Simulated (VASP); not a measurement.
# WS2 in VASP: single point with LDA

Aim: the single point of WS2 with LDA.

All numbers are computed with VASP 6.6.1; they aren't measurements. Logs are shortened: lines on timing, memory, paths and dates and some standing lists are left out, and cuts for length are marked.

**1. The cell of the first run**

The cell holds a sheet with vacuum, 3 atoms: a = 3.126 Å, b = 3.126 Å, c = 30.080 Å, α = 90.00°, β = 90.00°, γ = 120.00°.

**2. Single point, LDA**

INCAR

```
PREC = Accurate
ENCUT = 400
EDIFF = 1E-6
ISMEAR = 0
SIGMA = 0.03
LREAL = F
LASPH = T
NELM = 120
ALGO = Normal
ISIF = 2
LWAVE = F
LCHARG = T
LDIPOL = T
IDIPOL = 3
DIPOL = 0.5 0.5 0.285
LELF = T
LVHAR = T
LVACPOTAV = T
NBANDS = 20
GGA_COMPAT = F
NELMDL = -8
```

KPOINTS

```
regular mesh
0
Gamma
  12 12 1
```

POSCAR

```
WS2
1.0
    3.1258079287      0.0000000000      0.0000000000
   -1.5629039643      2.7070290736      0.0000000000
    0.0000000000      0.0000000000     30.0800000023
S W
2 1
Direct
    0.6666666667      0.3333333333      0.2330324596
    0.6666666667      0.3333333333      0.3367813701
    0.3333333333      0.6666666667      0.2849069149
```

Potentials or basis: VASP PAW LDA potentials, release 64 (S, W_sv).

Launch:

```sh
cat potpaw_LDA.64/S/POTCAR potpaw_LDA.64/W_sv/POTCAR > POTCAR
mpirun -np 1 vasp_std > vasp.out
```

OUTCAR:

```text
PREC = Accurate
   ENCUT = 400
   EDIFF = 1E-6
   ISMEAR = 0
   LREAL = F
   LASPH = T
   NELM = 120
   ISIF = 2
   NELMDL = -8

 ion  position               nearest neighbor table
   1  0.667  0.333  0.233-   3 2.39   3 2.39   3 2.39
   2  0.667  0.333  0.337-   3 2.39   3 2.39   3 2.39
   3  0.333  0.667  0.285-   2 2.39   2 2.39   2 2.39   1 2.39   1 2.39   1 2.39

  LATTYP: Found a hexagonal cell.
 ALAT       =     3.1258079287
 C/A-ratio  =     9.6231120684

  Lattice vectors:

 A1 = (   3.1258079287,   0.0000000000,   0.0000000000)
 A2 = (  -1.5629039643,   2.7070290736,   0.0000000000)
 A3 = (   0.0000000000,   0.0000000000,  30.0800000023)

Analysis of symmetry for initial positions (statically):
=====================================================================
 Subroutine PRICEL returns:
 Original cell was already a primitive cell.

 Routine SETGRP: Setting up the symmetry group for a
 hexagonal supercell.

 Subroutine GETGRP returns: Found 12 space group operations
 (whereof  6 operations were pure point group operations)
 out of a pool of 24 trial point group operations.

The static configuration has the point symmetry C_3v.
 The point group associated with its full space group is D_3h.

Analysis of symmetry for dynamics (positions and initial velocities):
=====================================================================
 Subroutine PRICEL returns:
 Original cell was already a primitive cell.

 Routine SETGRP: Setting up the symmetry group for a
 hexagonal supercell.

 Subroutine GETGRP returns: Found 12 space group operations
 (whereof  6 operations were pure point group operations)
 out of a pool of 24 trial point group operations.

The dynamic configuration has the point symmetry C_3v.
 The point group associated with its full space group is D_3h.

 Subroutine INISYM returns: Found 12 space group operations
 (whereof  6 operations are pure point group operations),
 and found     1 'primitive' translations

----------------------------------------------------------------------------------------

                                     Primitive cell

  volume of cell :     254.5265

  direct lattice vectors                    reciprocal lattice vectors
     3.125807929  0.000000000  0.000000000     0.319917289  0.184704333  0.000000000
    -1.562903964  2.707029074  0.000000000     0.000000000  0.369408666  0.000000000
     0.000000000  0.000000000 30.080000002     0.000000000  0.000000000  0.033244681

  length of vectors
     3.125807929  3.125807929 30.080000002     0.369408666  0.369408666  0.033244681

  position of ions in fractional coordinates (direct lattice)
     0.666666667  0.333333333  0.233032460
     0.666666667  0.333333333  0.336781370
     0.333333333  0.666666667  0.284906915

  ion indices of the primitive-cell ions
   primitive index   ion index
                 1           1
                 2           2
                 3           3

----------------------------------------------------------------------------------------

 KPOINTS: regular mesh

Automatic generation of k-mesh.
 Grid dimensions read from file:
 generate k-points for:   12   12    1

 Generating k-lattice:

  Cartesian coordinates                     Fractional coordinates (reciprocal lattice)
     0.026659774  0.015392028  0.000000000     0.083333333  0.000000000  0.000000000
     0.000000000  0.030784056  0.000000000     0.000000000  0.083333333  0.000000000
     0.000000000  0.000000000  0.033244681     0.000000000  0.000000000  1.000000000

  Length of vectors
     0.030784056  0.030784056  0.033244681

  Shift w.r.t. Gamma in fractional coordinates (k-lattice)
     0.000000000  0.000000000  0.000000000

 Subroutine IBZKPT returns following result:
 ===========================================

 Found     19 irreducible k-points:

 Following reciprocal coordinates:
            Coordinates               Weight
  0.000000  0.000000  0.000000      1.000000
  0.083333  0.000000  0.000000      6.000000
  0.166667  0.000000  0.000000      6.000000
  0.250000  0.000000  0.000000      6.000000
  0.333333  0.000000  0.000000      6.000000
  0.416667  0.000000  0.000000      6.000000
[... 11 lines left out ...]
  0.333333  0.250000  0.000000     12.000000
  0.333333  0.333333  0.000000      2.000000
   k-points           NKPTS =     19   k-points in BZ     NKDIM =     19   number of bands    NBANDS=     20
   number of dos      NEDOS =    301   number of ions     NIONS =      3
   total plane-waves  NPLWV =  78400
   dimension x,y,z NGX =    20 NGY =   20 NGZ =  196
   dimension x,y,z NGXF=    40 NGYF=   40 NGZF=  392
   ions per type =               2   1
   NGX,Y,Z   is equivalent  to a cutoff of  10.64, 10.64, 10.83 a.u.
   NGXF,Y,Z  is equivalent  to a cutoff of  21.27, 21.27, 21.67 a.u.
 SYSTEM =  unknown system
   PREC   = accura    normal or accurate (medium, high low for compatibility)
   ISTART =      0    job   : 0-new  1-cont  2-samecut
   ICHARG =      2    charge: 1-file 2-atom 10-const
   ISPIN  =      1    spin polarized calculation?
   LNONCOLLINEAR =      F non collinear calculations
   LSORBIT =      F    spin-orbit coupling
   LASPH  =      T    aspherical Exc in radial PAW
   ENCUT  =  400.0 eV  29.40 Ry    5.42 a.u.   5.10  5.10 49.05*2*pi/ulx,y,z
   NELM   =    120;   NELMIN=  2; NELMDL= -8     # of ELM steps
   EDIFF  = 0.1E-05   stopping-criterion for ELM
   LREAL  =      F    real-space projection
   EDIFFG = 0.1E-04   stopping-criterion for IOM
   NSW    =      0    number of steps for IOM
   IBRION =     -1    ionic relax: 0-MD 1-quasi-New 2-CG
   NFREE  =      0    steps in history (QN), initial steepest desc. (CG)
   ISIF   =      2    stress and relaxation
   ISYM   =      2    0-nonsym 1-usesym 2-fastsym
   POTIM  = 0.5000    time-step for ionic-motion
   TEBEG  =    0.0;   TEEND  =   0.0 temperature during run
   PSTRESS=    0.0 pullay stress
   NELECT =      26.0000    total number of electrons
   NUPDOWN=      -1.0000    fix difference up-down
   EMIN   =  10.00;   EMAX   =-10.00  energy-range for DOS
   EFERMI =   0.00;   METHOD = LEGACY
   ISMEAR =     0;   SIGMA  =   0.03  broadening in eV -4-tet -1-fermi 0-gaus
   EFERMI_NEDOS =   21; number of points for ismear=-14 and -15
   IALGO  =     38    algorithm
   IMIX   =      4    mixing-type and parameters
     AMIX     =   0.40;   BMIX     =  1.00
     AMIX_MAG =   1.60;   BMIX_MAG =  1.00
  volume/ion in A,a.u.               =      84.84       572.54
  Fermi-wavevector in a.u.,A,eV,Ry     =   0.765282  1.446174  7.968345  0.585657
  Thomas-Fermi vector in A             =   1.865369
   LORBIT       =      0    0 simple, 1 ext, 2 COOP (PROOUT), +10 PAW based schemes
   GGA     = CA    functional components
   LHFCALC =     F    Hartree Fock is set to
   AEXX    =    0.0000 exact exchange contribution
   IVDW    =     0    specifies the selected vdW correction
   LEPSILON=     F    determine dielectric tensor
   LRPA    =     F    only Hartree local field effects (RPA)
 non-spin polarized calculation
 Gauss-broadening in eV      SIGMA  =   0.03
  energy-cutoff  :      400.00
  volume of cell :      254.53
 maximum number of plane-waves:      4655
   NGX = 11   NGY = 11   NGZ = 99

 dipolmoment           0.000000      0.000000     -0.000022 electrons x Angstroem

 number of electron      26.0000003 magnetization

 dipolmoment           0.000000      0.000000      0.000011 electrons x Angstroem

 Free energy of the ion-electron system (eV)
  ---------------------------------------------------
  ext. energy  EPLUGINS =         0.00000000
  ---------------------------------------------------
  free energy    TOTEN  =       -26.15117576 eV

  energy without entropy =      -26.15117576  energy(sigma->0) =      -26.15117576

 E-fermi :  -3.1277     XC(G=0):  -2.6902

 val. band max:       -3.3023356328   @ k =   0.3333   0.3333   0.0000
 cond. band min:      -1.3054306039   @ k =   0.3333   0.3333   0.0000
 fundamental gap:      1.9969050289
 Fermi energy:        -3.1276770269

 k-point     1 :       0.0000    0.0000    0.0000
  band No.  band energies     occupation
      1     -76.7456      2.00000
      2     -41.3095      2.00000
      3     -41.0861      2.00000
      4     -41.0861      2.00000
      5     -18.2041      2.00000
      6     -16.4650      2.00000
[... 12 lines left out ...]
     19       2.2445      0.00000
     20       2.5232      0.00000

 k-point     2 :       0.0833    0.0000    0.0000
  band No.  band energies     occupation
      1     -76.7440      2.00000
      2     -41.3043      2.00000
      3     -41.1147      2.00000
      4     -41.0927      2.00000
      5     -18.0793      2.00000
      6     -16.4205      2.00000
[... 12 lines left out ...]
     19       2.3868      0.00000
     20       2.7765      0.00000

 k-point     3 :       0.1667    0.0000    0.0000
  band No.  band energies     occupation
      1     -76.7399      2.00000
      2     -41.2900      2.00000
      3     -41.1922      2.00000
      4     -41.1106      2.00000
      5     -17.7238      2.00000
      6     -16.2939      2.00000
[... 12 lines left out ...]
     19       2.7978      0.00000
     20       3.2308      0.00000

 k-point     4 :       0.2500    0.0000    0.0000
  band No.  band energies     occupation
      1     -76.7342      2.00000
      2     -41.2964      2.00000
      3     -41.2705      2.00000
      4     -41.1350      2.00000
      5     -17.1942      2.00000
      6     -16.1077      2.00000
[... 314 lines left out ...]
 k-point    18 :       0.3333    0.2500    0.0000
  band No.  band energies     occupation
      1     -76.7208      2.00000
      2     -41.4285      2.00000
      3     -41.3042      2.00000
      4     -41.2242      2.00000
      5     -15.6082      2.00000
      6     -15.5285      2.00000
[... 12 lines left out ...]
     19       4.6133      0.00000
     20       5.8528      0.00000

 k-point    19 :       0.3333    0.3333    0.0000
  band No.  band energies     occupation
      1     -76.7200      2.00000
      2     -41.3956      2.00000
      3     -41.3545      2.00000
      4     -41.2215      2.00000
      5     -15.5025      2.00000
      6     -15.4807      2.00000
[... 12 lines left out ...]
     19       3.9635      0.00000
     20       6.0099      0.00000

------------------------ aborting loop because EDIFF is reached ----------------------------------------

  FORCE on cell =-STRESS in cart. coord.  units (eV):
  Direction    XX          YY          ZZ          XY          YZ          ZX
  --------------------------------------------------------------------------------------
  -------------------------------------------------------------------------------------
  Total        0.1209142      0.1209142      0.1250384      0.0000000      0.0000000      0.0000000
  in kB        0.7611233      0.7611233      0.7870837      0.0000000      0.0000000      0.0000000
  external PRESSURE =       0.7697768 kB  Pullay stress =       0.0000000 kB

 VOLUME and BASIS-vectors are now :
 -----------------------------------------------------------------------------
  energy-cutoff  :      400.00
  volume of cell :      254.53
      direct lattice vectors                 reciprocal lattice vectors
     3.125807929  0.000000000  0.000000000     0.319917289  0.184704333  0.000000000
    -1.562903964  2.707029074  0.000000000     0.000000000  0.369408666  0.000000000
     0.000000000  0.000000000 30.080000002     0.000000000  0.000000000  0.033244681

 POSITION                                       TOTAL-FORCE (eV/Angst)
 -----------------------------------------------------------------------------------
      1.56290      0.90234      7.00962         0.000000      0.000000     -0.048994
      1.56290      0.90234     10.13038         0.000000      0.000000      0.048994
     -0.00000      1.80469      8.57000        -0.000000      0.000000      0.000000
 -----------------------------------------------------------------------------------
    total drift:                                0.000001     -0.000000      0.000370

  FREE ENERGIE OF THE ION-ELECTRON SYSTEM (eV)
  ---------------------------------------------------
  free  energy   TOTEN  =       -26.1511757559 eV

  energy  without entropy=      -26.1511757559  energy(sigma->0) =      -26.15117576

 vacuum level on the upper side and lower side of the slab         2.633         2.633
```

Run time: 92 s. Hardware: 1 thread of Intel Xeon 8481C, shared host; peak memory 0.24 GiB.

What came out:

- Free energy: -26.1512 eV
- Largest force: 0.049 eV/Å
- Band gap on the k mesh: 2.00 eV

Forces in eV/Å, atoms in the order of the input:
```
S    0.000  0.000 -0.049
S    0.000  0.000  0.049
W    0.000  0.000  0.000
```

Caveat: spin-orbit coupling is left out, which moves the levels of the heavy elements.
